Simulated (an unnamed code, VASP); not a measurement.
## MgZn3Te4: VASP beside the unnamed code

```
Mg Zn Te
1.0
     6.26457    0.00000    0.00000
     0.00000    6.26457    0.00000
     0.00000    0.00000    6.26457
Mg Zn Te
1 3 4
Cartesian
  0.0000 0.0000 0.0000
  0.0000 3.1323 3.1323
  3.1323 0.0000 3.1323
  3.1323 3.1323 0.0000
  1.6084 1.6084 4.6562
  1.6084 4.6562 1.6084
  4.6562 1.6084 1.6084
  4.6562 4.6562 4.6562
```

Alike in both runs: functional PBE; k mesh 6 × 6 × 6; occupations gaussian, width 0.02 eV; no spin polarisation.

The unnamed code relaxed the structure, and its values are those at the end. VASP's run is a single point on that final structure, the one shown.

|  | VASP | unnamed code |
| --- | --- | --- |
| version | VASP 6.6.1 | unnamed code |
| potentials or method | VASP PAW PBE potentials, release 64 (Mg, Zn, Te) | scalar-relativistic, plane waves, PAW |
| plane-wave cutoff (eV) | 520 | 420 |
| valence electrons in the cell | 62 | 110 |

```csv
,VASP,unnamed code,unnamed code less VASP
gap on the k mesh at the Fermi level (eV),1.24,1.24,+0.003
least direct gap on the mesh (eV),1.24,1.24,+0.003
pressure (GPa),0.1,0.0,-0.06
rms of the force components (eV/Å),0.003,0.001,-0.0027
```

VASP's potentials hold 62 valence electrons a cell and the unnamed code's 110, so a difference there can come from the potentials and not from the codes.

Neither program's run includes spin-orbit coupling.

How long it took:

- unnamed code: 17 s of wall time on 4 threads of an Arm Neoverse V2, started by `dft run input.yaml --threads 4 --pin off --max-ram 8192MiB --backend cpu --events-out ev --progress --plain --runs-dir out`.

Each time is that of a single run on a shared host, so it is rough. The unnamed code's time covers its whole relaxation, of 2 steps. The unnamed code was a development build.
